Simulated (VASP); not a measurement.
# Ga (P6_3/mmc) in VASP: a series of runs

Ga is run at these levels: PBEsol; tasks: single point.

Program: VASP 6.6.1. These are calculated values, not measurements. Logs are shortened: lines on timing, memory, paths and dates and some standing lists are left out, and cuts for length are marked.

## (1) The cell of the first run

It takes space group P6_3/mmc (No. 194, hexagonal). The conventional cell has a = 2.717 Å, b = 2.717 Å, c = 4.541 Å, α = 90.00°, β = 90.00°, γ = 120.00°. Ga (site symmetry -6m2) has 12 Ga at 2.72 to 2.76 Å within 3.6 Å.

This isn't the form of Ga at room conditions, which is orthorhombic.

## (2) Single point, PBEsol

The input, INCAR:

```
SYSTEM = Ga
PREC = Accurate
ENCUT = 500
EDIFF = 1E-6
ISMEAR = -1
SIGMA = 0.1
LREAL = .FALSE.
LASPH = .TRUE.
NELM = 120
ALGO = Normal
ISIF = 2
LWAVE = .FALSE.
LCHARG = .FALSE.
GGA = PS
NBANDS = 20
GGA_COMPAT = .FALSE.
```

The input, KPOINTS:

```
regular mesh
0
G
  10 10 6
  0 0 0
```

The input, POSCAR:

```
Ga
1.0
    2.7171009416      0.0000000000      0.0000000000
   -1.3585504708      2.3530784400      0.0000000000
    0.0000000000      0.0000000000      4.5409880012
Ga
2
Direct
    0.3333333333      0.6666666667      0.2500000000
    0.6666666667      0.3333333333      0.7500000000
```

Potentials or basis: VASP PAW PBE potentials, release 64 (Ga_d).

Started as:

```bash
> cat potpaw_PBE.64/Ga_d/POTCAR > POTCAR
> mpirun -np 1 vasp_std > vasp.out
```

OUTCAR:

```text
SYSTEM = Ga
   PREC = Accurate
   ENCUT = 500
   EDIFF = 1E-6
   ISMEAR = -1
   LREAL = .FALSE.
   LASPH = .TRUE.
   NELM = 120
   ISIF = 2
   GGA = PS

 ion  position               nearest neighbor table
   1  0.333  0.667  0.250-   2 2.76   2 2.76   2 2.76   2 2.76   2 2.76   2 2.76
   2  0.667  0.333  0.750-   1 2.76   1 2.76   1 2.76   1 2.76   1 2.76   1 2.76

  LATTYP: Found a hexagonal cell.
 ALAT       =     2.7171009416
 C/A-ratio  =     1.6712621646

  Lattice vectors:

 A1 = (   2.7171009416,   0.0000000000,   0.0000000000)
 A2 = (  -1.3585504708,   2.3530784400,   0.0000000000)
 A3 = (   0.0000000000,   0.0000000000,   4.5409880012)

Analysis of symmetry for initial positions (statically):
=====================================================================
 Subroutine PRICEL returns:
 Original cell was already a primitive cell.

 Routine SETGRP: Setting up the symmetry group for a
 hexagonal supercell.

 Subroutine GETGRP returns: Found 24 space group operations
 (whereof 12 operations were pure point group operations)
 out of a pool of 24 trial point group operations.

The static configuration has the point symmetry D_3d.
 The point group associated with its full space group is D_6h.

Analysis of symmetry for dynamics (positions and initial velocities):
=====================================================================
 Subroutine PRICEL returns:
 Original cell was already a primitive cell.

 Routine SETGRP: Setting up the symmetry group for a
 hexagonal supercell.

 Subroutine GETGRP returns: Found 24 space group operations
 (whereof 12 operations were pure point group operations)
 out of a pool of 24 trial point group operations.

The dynamic configuration has the point symmetry D_3d.
 The point group associated with its full space group is D_6h.

 Subroutine INISYM returns: Found 24 space group operations
 (whereof 12 operations are pure point group operations),
 and found     1 'primitive' translations

----------------------------------------------------------------------------------------

                                     Primitive cell

  volume of cell :      29.0330

  direct lattice vectors                    reciprocal lattice vectors
     2.717100942  0.000000000  0.000000000     0.368039326  0.212487604  0.000000000
    -1.358550471  2.353078440  0.000000000     0.000000000  0.424975208  0.000000000
     0.000000000  0.000000000  4.540988001     0.000000000  0.000000000  0.220216393

  length of vectors
[... 80 lines left out ...]
   ENCUT  =  500.0 eV  36.75 Ry    6.06 a.u.   4.95  4.95  8.28*2*pi/ulx,y,z
   NELM   =    120;   NELMIN=  2; NELMDL= -5     # of ELM steps
   EDIFF  = 0.1E-05   stopping-criterion for ELM
   LREAL  =      F    real-space projection
   EDIFFG = 0.1E-04   stopping-criterion for IOM
   NSW    =      0    number of steps for IOM
   IBRION =     -1    ionic relax: 0-MD 1-quasi-New 2-CG
   NFREE  =      0    steps in history (QN), initial steepest desc. (CG)
   ISIF   =      2    stress and relaxation
   ISYM   =      2    0-nonsym 1-usesym 2-fastsym
   POTIM  = 0.5000    time-step for ionic-motion
   TEBEG  =    0.0;   TEEND  =   0.0 temperature during run
   PSTRESS=    0.0 pullay stress
   NELECT =      26.0000    total number of electrons
   NUPDOWN=      -1.0000    fix difference up-down
   EMIN   =  10.00;   EMAX   =-10.00  energy-range for DOS
   EFERMI =   0.00;   METHOD = LEGACY
   ISMEAR =    -1;   SIGMA  =   0.10  broadening in eV -4-tet -1-fermi 0-gaus
   EFERMI_NEDOS =   21; number of points for ismear=-14 and -15
   IALGO  =     38    algorithm
   IMIX   =      4    mixing-type and parameters
     AMIX     =   0.40;   BMIX     =  1.00
     AMIX_MAG =   1.60;   BMIX_MAG =  1.00
  volume/ion in A,a.u.               =      14.52        97.96
  Fermi-wavevector in a.u.,A,eV,Ry     =   1.577981  2.981952 33.878834  2.490024
  Thomas-Fermi vector in A             =   2.678581
   LORBIT       =      0    0 simple, 1 ext, 2 COOP (PROOUT), +10 PAW based schemes
   GGA     = PS    functional components
   LHFCALC =     F    Hartree Fock is set to
   AEXX    =    0.0000 exact exchange contribution
   IVDW    =     0    specifies the selected vdW correction
   LEPSILON=     F    determine dielectric tensor
   LRPA    =     F    only Hartree local field effects (RPA)
 non-spin polarized calculation
  energy-cutoff  :      500.00
  volume of cell :       29.03
 maximum number of plane-waves:       756
 NGX is ok and might be reduce to    20

 number of electron      26.0000013 magnetization

 Free energy of the ion-electron system (eV)
  ---------------------------------------------------
  ext. energy  EPLUGINS =         0.00000000
  ---------------------------------------------------
  free energy    TOTEN  =        -6.33591022 eV

  energy without entropy =       -6.32059083  energy(sigma->0) =       -6.32825053

 E-fermi :   8.3126     XC(G=0): -12.5364

 val. band max:        8.3036611669   @ k =   0.4000   0.2000   0.1667
 cond. band min:       8.5027452677   @ k =   0.3000   0.3000   0.3333
 fundamental gap:      0.1990841008
 Fermi energy:         8.3125758165

 k-point     1 :       0.0000    0.0000    0.0000
  band No.  band energies     occupation
      1      -7.2580      2.00000
      2      -7.0537      2.00000
      3      -6.9969      2.00000
      4      -6.9969      2.00000
      5      -6.9544      2.00000
      6      -6.9544      2.00000
[... 541 lines left out ...]
     19      21.2428      0.00000
     20      21.7996      0.00000

 [... further k-points ...]

------------------------ aborting loop because EDIFF is reached ----------------------------------------

  FORCE on cell =-STRESS in cart. coord.  units (eV):
  Direction    XX          YY          ZZ          XY          YZ          ZX
  --------------------------------------------------------------------------------------
  -------------------------------------------------------------------------------------
  Total        3.6624922      3.6624922      3.6622504      0.0000000      0.0000000      0.0000000
  in kB      202.1132391    202.1132391    202.0998939      0.0000000      0.0000000      0.0000000
  external PRESSURE =     202.1087907 kB  Pullay stress =       0.0000000 kB

 VOLUME and BASIS-vectors are now :
 -----------------------------------------------------------------------------
  energy-cutoff  :      500.00
  volume of cell :       29.03
      direct lattice vectors                 reciprocal lattice vectors
     2.717100942  0.000000000  0.000000000     0.368039326  0.212487604  0.000000000
    -1.358550471  2.353078440  0.000000000     0.000000000  0.424975208  0.000000000
     0.000000000  0.000000000  4.540988001     0.000000000  0.000000000  0.220216393

 POSITION                                       TOTAL-FORCE (eV/Angst)
 -----------------------------------------------------------------------------------
     -0.00000      1.56872      1.13525        -0.000000     -0.000000     -0.000000
      1.35855      0.78436      3.40574         0.000000      0.000000      0.000000
 -----------------------------------------------------------------------------------
    total drift:                               -0.000000      0.000000      0.000000

  FREE ENERGIE OF THE ION-ELECTRON SYSTEM (eV)
  ---------------------------------------------------
  free  energy   TOTEN  =        -6.3359102231 eV

  energy  without entropy=       -6.3205908281  energy(sigma->0) =       -6.32825053
```

OSZICAR:

```text
N       E                     dE             d eps       ncg     rms          rms(c)
DAV:   1     0.124964415375E+03    0.12496E+03   -0.12670E+04  2452   0.258E+03
DAV:   2     0.354856767526E+01   -0.12142E+03   -0.11798E+03  2284   0.376E+02
DAV:   3    -0.635046058824E+01   -0.98990E+01   -0.98449E+01  2532   0.904E+01
DAV:   4    -0.647033403886E+01   -0.11987E+00   -0.11982E+00  2608   0.110E+01
DAV:   5    -0.647244182851E+01   -0.21078E-02   -0.21077E-02  2656   0.141E+00    0.180E+00
DAV:   6    -0.636405003804E+01    0.10839E+00   -0.16377E-01  2860   0.827E+00    0.812E-01
DAV:   7    -0.633925393995E+01    0.24796E-01   -0.27602E-02  3296   0.262E+00    0.213E-01
DAV:   8    -0.633591864946E+01    0.33353E-02   -0.28703E-03  2556   0.797E-01    0.168E-02
DAV:   9    -0.633590720745E+01    0.11442E-04   -0.69322E-05  2908   0.827E-02    0.604E-03
DAV:  10    -0.633591042438E+01   -0.32169E-05   -0.40651E-06  2364   0.321E-02    0.640E-04
DAV:  11    -0.633591022312E+01    0.20126E-06   -0.40762E-07  1516   0.113E-02
   1 F= -.63359102E+01 E0= -.63282505E+01  d E =-.153194E-01
```

It took 21 s on 1 thread of Intel Xeon (Emerald Rapids), shared host; peak memory 0.15 GiB.

Results:

```yaml
Free_energy: -6.3359 eV
Pressure: 20.2 GPa
Band_gap_on_the_k_mesh: zero (bands 13 and 14 overlap by 8.51 eV)
```

Caveat: the cell stands under pressure; the PAW data sets were made with another functional, which shifts forces and pressure a little.

## (3) Single point, PBEsol

This run uses another cell than the first one, of 17.82 Å³/atom.

The input, INCAR:

```
PREC     = Accurate       # precision mode
ENCUT    = 500            # plane-wave cutoff, eV
EDIFF    = 1E-6           # SCF threshold, eV
ISMEAR   = -1             # smearing method
SIGMA    = 0.1            # smearing width, eV
LREAL    = False          # projectors in reciprocal space
LASPH    = True           # aspherical terms in the spheres
NELM     = 120            # most SCF steps
ALGO     = Normal         # electronic algorithm
ISIF     = 2              # what is computed and relaxed
LWAVE    = False          # write WAVECAR
LCHARG   = False          # write CHGCAR
GGA      = PS             # functional
NBANDS   = 20             # bands
GGA_COMPAT= False
```

The input, KPOINTS:

```
Automatic mesh
0
Gamma
  10 10 6
```

The input, POSCAR:

```
Ga
1.0
    2.9142177453      0.0000000000      0.0000000000
   -1.4571088727      2.5237865996      0.0000000000
    0.0000000000      0.0000000000      4.8446325456
Ga
2
Direct
    0.3333333333      0.6666666667      0.2500000000
    0.6666666667      0.3333333333      0.7500000000
```

Potentials or basis: VASP PAW PBE potentials, release 64 (Ga_d).

Started as:

```bash
> cat potpaw_PBE.64/Ga_d/POTCAR > POTCAR
> mpirun -np 1 vasp_std > vasp.out
```

OUTCAR:

```text
PREC = Accurate
   ENCUT = 500
   EDIFF = 1E-6
   ISMEAR = -1
   LREAL = False
   LASPH = True
   NELM = 120
   ISIF = 2
   GGA = PS

 ion  position               nearest neighbor table
   1  0.333  0.667  0.250-
   2  0.667  0.333  0.750-

  LATTYP: Found a hexagonal cell.
 ALAT       =     2.9142177453
 C/A-ratio  =     1.6624126846

  Lattice vectors:

 A1 = (   2.9142177453,   0.0000000000,   0.0000000000)
[... 736 lines left out ...]
     20      17.9977      0.00000

 [... further k-points ...]

------------------------ aborting loop because EDIFF is reached ----------------------------------------

  FORCE on cell =-STRESS in cart. coord.  units (eV):
  Direction    XX          YY          ZZ          XY          YZ          ZX
  --------------------------------------------------------------------------------------
  -------------------------------------------------------------------------------------
  Total        0.0258350      0.0258350      0.0223978     -0.0000000      0.0000000      0.0000000
  in kB        1.1616729      1.1616729      1.0071192     -0.0000000      0.0000000      0.0000000
  external PRESSURE =       1.1101550 kB  Pullay stress =       0.0000000 kB

 VOLUME and BASIS-vectors are now :
 -----------------------------------------------------------------------------
  energy-cutoff  :      500.00
  volume of cell :       35.63
      direct lattice vectors                 reciprocal lattice vectors
     2.914217745  0.000000000  0.000000000     0.343145258  0.198115007  0.000000000
    -1.457108873  2.523786600  0.000000000     0.000000000  0.396230014  0.000000000
     0.000000000  0.000000000  4.844632546     0.000000000  0.000000000  0.206414004

 POSITION                                       TOTAL-FORCE (eV/Angst)
 -----------------------------------------------------------------------------------
     -0.00000      1.68252      1.21116         0.000000     -0.000000      0.000000
      1.45711      0.84126      3.63347        -0.000000      0.000000      0.000000
 -----------------------------------------------------------------------------------
    total drift:                               -0.000000      0.000000      0.000000

  FREE ENERGIE OF THE ION-ELECTRON SYSTEM (eV)
  ---------------------------------------------------
  free  energy   TOTEN  =        -6.6807076546 eV

  energy  without entropy=       -6.6641143945  energy(sigma->0) =       -6.67241102
```

OSZICAR:

```text
N       E                     dE             d eps       ncg     rms          rms(c)
DAV:   1     0.130429589773E+03    0.13043E+03   -0.12918E+04  2412   0.244E+03
DAV:   2     0.441720890288E+01   -0.12601E+03   -0.12298E+03  2284   0.381E+02
DAV:   3    -0.661148755703E+01   -0.11029E+02   -0.10955E+02  2556   0.933E+01
DAV:   4    -0.676902737341E+01   -0.15754E+00   -0.15747E+00  2608   0.123E+01
DAV:   5    -0.677161832334E+01   -0.25909E-02   -0.25908E-02  2608   0.154E+00    0.136E+00
DAV:   6    -0.669772887616E+01    0.73889E-01   -0.13165E-01  2968   0.620E+00    0.629E-01
DAV:   7    -0.668274950038E+01    0.14979E-01   -0.21273E-02  3276   0.200E+00    0.185E-01
DAV:   8    -0.668070555198E+01    0.20439E-02   -0.20163E-03  2556   0.632E-01    0.113E-02
DAV:   9    -0.668070540367E+01    0.14830E-06   -0.48149E-05  2992   0.648E-02    0.555E-03
DAV:  10    -0.668070774879E+01   -0.23451E-05   -0.22758E-06  1976   0.209E-02    0.405E-04
DAV:  11    -0.668070765457E+01    0.94222E-07   -0.16942E-07  1524   0.566E-03
   1 F= -.66807077E+01 E0= -.66724110E+01  d E =-.165933E-01
```

stdout:

```text
POSCAR found type information on POSCAR Ga
 POSCAR found :  1 types and       2 ions
 scaLAPACK will be used
 -----------------------------------------------------------------------------
|                                                                             |
|                                                                             |
|     You enforced a specific xc type in the INCAR file but a different       |
|     I HOPE YOU KNOW WHAT YOU ARE DOING!                                     |
|                                                                             |
 -----------------------------------------------------------------------------

 LDA part: xc-table for (Slater+PW92), standard interpolation
 POSCAR, INCAR and KPOINTS ok, starting setup
 FFT: planning ... GRIDC
 FFT: planning ... GRID_SOFT
 FFT: planning ... GRID
 WAVECAR not read
 entering main loop
```

Run time: 29 s. Hardware: 1 thread of Intel Xeon 8481C, shared host; peak memory 0.16 GiB.

Results:

```
Free energy            : -6.6807 eV
Pressure               : 0.1 GPa
Band gap on the k mesh : zero (bands 13 and 14 overlap by 7.52 eV)
```

Levels at points of the mesh, in eV from the Fermi level:
| k point | band 10 | band 11 | band 12 | band 13 | band 14 | band 15 | band 16 | band 17 |
| --- | --- | --- | --- | --- | --- | --- | --- | --- |
| (0.00, 0.00, 0.00) | -14.74 | -11.60 | -5.33 | -4.43 | 10.35 | 10.35 | 12.32 | 12.32 |
| (0.50, 0.00, 0.00) | -14.69 | -5.75 | -5.11 | 0.39 | 0.40 | 0.92 | 3.05 | 5.21 |
| (0.00, 0.00, 0.50) | -14.78 | -9.94 | -9.94 | 3.33 | 3.33 | 11.56 | 11.56 | 11.56 |
| (0.50, 0.00, 0.50) | -14.70 | -4.17 | -4.17 | -3.41 | -3.41 | 6.93 | 6.93 | 7.48 |

Caveat: the PAW data sets were made with another functional, which shifts forces and pressure a little.

The gap in the log of VASP goes by the Fermi energy; the results here count the filled bands.